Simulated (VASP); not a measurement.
Runs of VASP 6.6.1 on LaN. The structure is that of space group P-6m2 (No. 187), or close to it. The cells are those of the table. 

| level | potentials or basis | cell | gap on the mesh (eV) | pressure (GPa) |
| --- | --- | --- | --- | --- |
| PBE | VASP PAW PBE potentials, release 64 (La, N) | a = 3.567, b = 3.567, c = 3.248 Å, angles 90.0, 90.0, 120.0°, 2 atoms | none | -0.2 |
| PBE | VASP PAW PBE potentials, release 64 (La, N) | a = 3.541, b = 3.541, c = 3.229 Å, angles 90.0, 90.0, 120.0°, 2 atoms | none | (a) |
| LDA | VASP PAW LDA potentials, release 64 (La, N) | a = 3.567, b = 3.567, c = 3.248 Å, angles 90.0, 90.0, 120.0°, 2 atoms | none | -7.3 |
| PBE | VASP PAW PBE potentials, release 64 (La, N) | a = 3.618, b = 3.618, c = 3.284 Å, angles 90.0, 90.0, 120.0°, 2 atoms | none | -4.2 |

Alike in all rows: task single point; no spin polarisation; k mesh 12 × 12 × 10; cutoff (eV) 600; smearing gaussian 0.05 eV.

**Question.** Fill in the values left out.

**Answer.** (a) 2.1.

Caveats: semilocal functionals underestimate gaps, and a narrow one can read as zero; spin-orbit coupling is left out, which moves the levels of the heavy elements; the cell stands under tension (at least some runs).

A k mesh can miss the band edges, and the runs leave out spin-orbit coupling on La.

A gap of «none» marks levels without a gap at the run's occupations.

Wall time of the runs with 2 atoms in the input: LDA single point, 82 s; PBE single point (3 runs), 86 s to 2 min each. They ran on one MPI rank of Intel Xeon (Emerald Rapids) or Intel Xeon 8481C. Launch command: `mpirun -np 1 vasp_std > vasp.out`. The times give a sense of scale, and aren't a controlled comparison. The hosts were shared with other jobs.
